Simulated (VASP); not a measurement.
Write the native input for VASP 6.6.1 that does the following.

- Task: single point
- Functional: PBE
- Potentials or basis: VASP PAW PBE potentials, release 64 (Ca_sv, Zr_sv, N)
- Cutoff: 520 eV
- k mesh: 6 × 6 × 2
- Occupations: gaussian, width 0.1 eV
- Spin: no spin polarisation
- Dipole correction: no
- Further INCAR settings: ALGO = Normal; EDIFF = 1e-06; NBANDS = 38

The structure of Ca3Zr2N lies in POSCAR:

```
Ca3Zr2N
1.0
    3.0907037054      0.0000000000      0.0000000000
    0.0000000000      3.0907037054      0.0000000000
    0.0000000000      0.0000000000     14.5746001330
Ca Zr N
3 2 1
Direct
    0.0000000000      0.0000000000      0.9098307004
    0.0000000000      0.0000000000      0.0901692996
    0.0000000000      0.0000000000      0.5000000000
    0.5000000000      0.5000000000      0.3114122855
    0.5000000000      0.5000000000      0.6885877145
    0.5000000000      0.5000000000      0.0000000000
```

The cell was generated, and may not be a known phase.

These files were run (other wordings do the same):

INCAR

```
PREC = Accurate ; ENCUT = 520
EDIFF = 1E-6 ; ISMEAR = 0
SIGMA = 0.1 ; LREAL = False
LASPH = True ; NELM = 100
ALGO = Normal ; ISIF = 2
LWAVE = False ; LCHARG = False
GGA = PE ; NBANDS = 38
```

KPOINTS

```
regular mesh
0
Gamma
  6 6 2
```

Potentials or basis: VASP PAW PBE potentials, release 64 (Ca_sv, Zr_sv, N).

Run with:

```bash
$ cat potpaw_PBE.64/Ca_sv/POTCAR potpaw_PBE.64/Zr_sv/POTCAR potpaw_PBE.64/N/POTCAR > POTCAR
$ mpirun -np 1 vasp_std > vasp.out
```

Results of the run:

| Item | Value |
| --- | --- |
| Pressure | 0.3 GPa |
| Largest force | 0.070 eV/Å |
| Band gap on the k mesh | zero (an odd number of electrons rules out a gap without spin polarisation) |

Wall time 2.8 min on 1 thread of Oxide Virtual Turin-like Processor, with other jobs on the host, peak memory 0.25 GiB.
